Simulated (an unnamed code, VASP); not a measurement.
## Ba in VASP and in the unnamed code

INCAR

```
SYSTEM = Ba
ALGO = Normal
EDIFF = 1E-6
ENCUT = 520
ISIF = 2
ISMEAR = -1
LASPH = .True.
LCHARG = .True.
LELF = .True.
LREAL = .False.
LVHAR = .True.
LWAVE = .False.
NBANDS = 11
NELM = 100
PREC = Accurate
SIGMA = 0.05
```

KPOINTS

```
k-points
0
Gamma
  11 11 11
  0 0 0
```

Contents of POSCAR:

```
Ba
1.0
   -2.2446212260      2.2446212260      2.2446212260
    2.2446212260     -2.2446212260      2.2446212260
    2.2446212260      2.2446212260     -2.2446212260
Ba
1
Direct
    0.0000000000      0.0000000000      0.0000000000
```

Input for the unnamed code:

```yaml
crystal:
  lattice:
    - [-2.244621226, 2.244621226, 2.244621226]
    - [2.244621226, -2.244621226, 2.244621226]
    - [2.244621226, 2.244621226, -2.244621226]
  atoms:
    - { symbol: Ba, position: [0.0, 0.0, 0.0] }
kpoints:
  mp_grid: { grid: [11, 11, 11] }
scf:
  occupations: { method: fermi_dirac, width: 0.05 }
hamiltonian:
  xc: lda
  pseudopotentials: { kind: paw, core: large }
output:
  forces: true
  stress: true
  eigenvalues: true
```

Change from the starting cell: volume scaled by 0.84, PAW files, core large.

Alike in both runs: task single point; functional LDA; k mesh 11 × 11 × 11; occupations fermi-dirac, width 0.05 eV; no spin polarisation.

|  | VASP | unnamed code |
| --- | --- | --- |
| version | VASP 6.6.1 | unnamed code |
| potentials or method | VASP PAW LDA potentials, release 64 (Ba_sv) | PAW with other files of the unnamed code's library (core large), scalar-relativistic |
| plane-wave cutoff (eV) | 520 | 420 |
| valence electrons in the cell | 10 | 10 |

The unnamed code gave:

| Item | Value |
| --- | --- |
| pressure (GPa) | 2.2 |

Q: Estimate VASP's values.

A: Pressure (GPa): 2.5.

LDA's correlation is that of Perdew and Zunger in VASP and of Perdew and Wang (1992) in the unnamed code. The unnamed code's warnings: datasets by core.

Spin-orbit coupling is off throughout.

How long it took:

- unnamed code: 1.7 s of wall time on 1 thread of an Arm Neoverse V2, started by `dft run input.yaml --threads 1 --pin off --max-ram 2048MiB --backend cpu --events-out ev --progress --plain --runs-dir out`.

Each run was timed once on a shared host, so it is rough. A time includes anything else that the run computed. The unnamed code was a development build. These times show the scale of the cost.
